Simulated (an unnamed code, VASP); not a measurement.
**Two plane-wave programs on InP3**

```
CELL_PARAMETERS angstrom
4.05339 0.00000 0.00000
0.00000 4.05339 0.00000
0.00000 0.00000 6.11946
ATOMIC_POSITIONS crystal
In 0.00000 0.00000 0.50000
P 0.50000 0.00000 0.00000
P 0.00000 0.50000 0.00000
P 0.00000 0.00000 0.00000
```

Alike in both runs: task single point; functional PBE; k mesh 4 × 4 × 4; occupations gaussian, width 0.1 eV; no spin polarisation.

|  | VASP | unnamed code |
| --- | --- | --- |
| version | VASP 6.6.1 | unnamed code |
| potentials or method | VASP PAW PBE potentials, release 64 (In_d, P), cutoff 520 eV | scalar-relativistic, plane waves, PAW |
| valence electrons in the cell | 28 | 28 |

|  | VASP | unnamed code | unnamed code less VASP |
| --- | --- | --- | --- |
| gap on the k mesh at the Fermi level (eV) | none | none | - |
| pressure (GPa) | 12.5 | 12.8 | +0.27 |
| traceless stress, the component that is largest in VASP (GPa) | -16.14 | -16.36 | -0.221 |

A gap of «none» marks a metal or a gap that the smearing closes. The functional is the same, so the differences come from potentials, cutoffs and numerics.

The k mesh is coarse, so the values compare programs but aren't converged.

Run times:

|  | VASP | unnamed code |
| --- | --- | --- |
| wall time | not given | 2.1 s |
| run on | 1 core | 1 thread |
| processor | AMD EPYC 7R13 | Intel Xeon Platinum 8488C (Sapphire Rapids) |
| launch command | `mpirun -np 1 vasp_std > vasp.out` | `dft run input.yaml --threads 1 --pin off --max-ram 2560MiB --backend cpu --events-out ev --progress --plain --runs-dir out` |

Each time is that of a single run on a host shared with other jobs, which can slow it. A time includes anything else that the run computed. The unnamed code was a development build. These times show the scale of the cost.
